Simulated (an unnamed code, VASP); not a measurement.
One calculation of SiB, two programs

```
CELL_PARAMETERS angstrom
-1.52697 1.52697 2.15947
1.52697 -1.52697 2.15947
1.52697 1.52697 -2.15947
ATOMIC_POSITIONS crystal
Si 0.36633 0.36633 0.00000
B 0.86633 0.86633 0.00000
```

Alike in both runs: functional PBE; k mesh 8 × 8 × 8; occupations gaussian, width 0.2 eV; no spin polarisation.

The unnamed code relaxed the structure, and its values are those at the end. VASP's run is a single point on that final structure, the one shown.

|  | VASP | unnamed code |
| --- | --- | --- |
| version | VASP 6.6.1 | unnamed code |
| potentials or method | VASP PAW PBE potentials, release 64 (Si, B) | scalar-relativistic, plane waves, PAW |
| plane-wave cutoff (eV) | 500 | 420 |
| valence electrons in the cell | 7 | 7 |

|  | VASP | unnamed code | unnamed code less VASP |
| --- | --- | --- | --- |
| gap on the k mesh at the Fermi level (eV) | none | none | - |
| pressure (GPa) | 0.0 | 0.0 | +0.02 |

A gap of «none» marks a metal or a gap that the smearing closes. The functional is the same, so the differences come from potentials, cutoffs and numerics.

The k mesh is coarse, so the values compare programs but aren't converged.

Cost of the runs:

- unnamed code: 12 s of wall time on 1 thread of an Intel Xeon Platinum 8375C (Ice Lake), started by `dft run input.yaml --threads 1 --pin off --max-ram 2560MiB --backend cpu --events-out ev --progress --plain --runs-dir out`.

Each run was timed once on a host shared with other jobs, which can slow it. The unnamed code's time covers its whole relaxation, of 10 steps. The unnamed code was a development build. These times show the scale of the cost.
